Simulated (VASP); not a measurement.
Input of a VASP 6.6.1 run:

File INCAR:

```
PREC = Accurate ; ENCUT = 500
EDIFF = 1E-6 ; ISMEAR = -1
SIGMA = 0.05 ; LREAL = False
LASPH = True ; NELM = 120
ALGO = Normal ; ISIF = 2
LWAVE = False ; LCHARG = True
GGA = PS ; LELF = True
LVHAR = True ; NBANDS = 8
GGA_COMPAT = False
```

KPOINTS

```
Automatic mesh
0
Gamma
  13 13 13
```

File POSCAR:

```
Sb
1.0
    3.1600000000      0.0000000000      0.0000000000
    0.0000000000      3.1600000000      0.0000000000
    0.0000000000      0.0000000000      3.2548000000
Sb
1
Direct
    0.0000000000      0.0000000000      0.0000000000
```

Potentials or basis: VASP PAW PBE potentials, release 64 (Sb).

The run is started by

```console
$ cat potpaw_PBE.64/Sb/POTCAR > POTCAR
$ mpirun -np 1 vasp_std > vasp.out
```

(1) Predict the band gap on the k mesh.

(2) Predict the pressure.

## Answers

(1) zero (an odd number of electrons rules out a gap without spin polarisation).

(2) -5.9 GPa.

Caveat: the cell differs from its parent crystal (zz strain of +3 %); the cell stands under tension; the PAW data sets were made with another functional, which shifts forces and pressure a little; spin-orbit coupling is left out, which moves the levels of the heavy elements; an odd number of electrons without spin polarisation forces a metal; a magnetic or distorted state may lie lower.

Timing: the PBEsol single point behind this took 20 s of wall time on one MPI rank of Intel Xeon 8481C. The host was shared with other jobs, which can slow a run.
